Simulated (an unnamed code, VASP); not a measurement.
**HPt4: VASP beside the unnamed code**

```xyz
5
Lattice="2.8072 0.0000 0.0000 0.0000 3.9699 0.0000 0.0000 0.0000 21.1554" Properties=species:S:1:pos:R:3 pbc="T T T"
Pt    1.4036    1.9850    4.0000
Pt    0.0000    0.0000    5.4036
Pt    1.4036    1.9850    6.9154
Pt    0.0000    0.0000    8.1554
H     1.0527    1.4887   10.3854
```

Alike in both runs: task single point; functional PBE; k mesh 9 × 7 × 1; occupations gaussian, width 0.1 eV; collinear spin.

|  | VASP | unnamed code |
| --- | --- | --- |
| version | VASP 6.6.1 | unnamed code |
| potentials or method | VASP PAW PBE potentials, release 64 (Pt, H) | scalar-relativistic, plane waves, PAW |
| plane-wave cutoff (eV) | 520 | 420 |
| valence electrons in the cell | 41 | 73 |

```csv
,VASP,unnamed code,unnamed code less VASP
gap on the k mesh at the Fermi level (eV),none,none,-
rms of the force components (eV/Å),0.392,0.395,+0.0031
net moment per atom (μB),0.09,0.10,+0.003
size of the moment on the site where the two differ most (μB),0.30,0.66,+0.357
"work function, face that differs most (eV)",5.77,5.78,+0.003
```

Site moments also hang on the region over which each program counts them. Atom by atom the forces differ by 0.010 eV/Å (rms over components). A gap of «none» marks a metal or a gap that the smearing closes. VASP's potentials hold 41 valence electrons a cell and the unnamed code's 73, so a difference there can come from the potentials and not from the codes.

Spin-orbit coupling is off throughout.

Run times:

- unnamed code: 135 s of wall time on 1 thread of an Arm Neoverse V1, started by `dft run input.yaml --threads 1 --pin off --max-ram 3072MiB --backend cpu --events-out ev --progress --plain --runs-dir out`.

Each time is that of a single run on a shared host, so it is rough. A run may also have computed things that aren't shown. The unnamed code was a development build. These times show the scale of the cost.
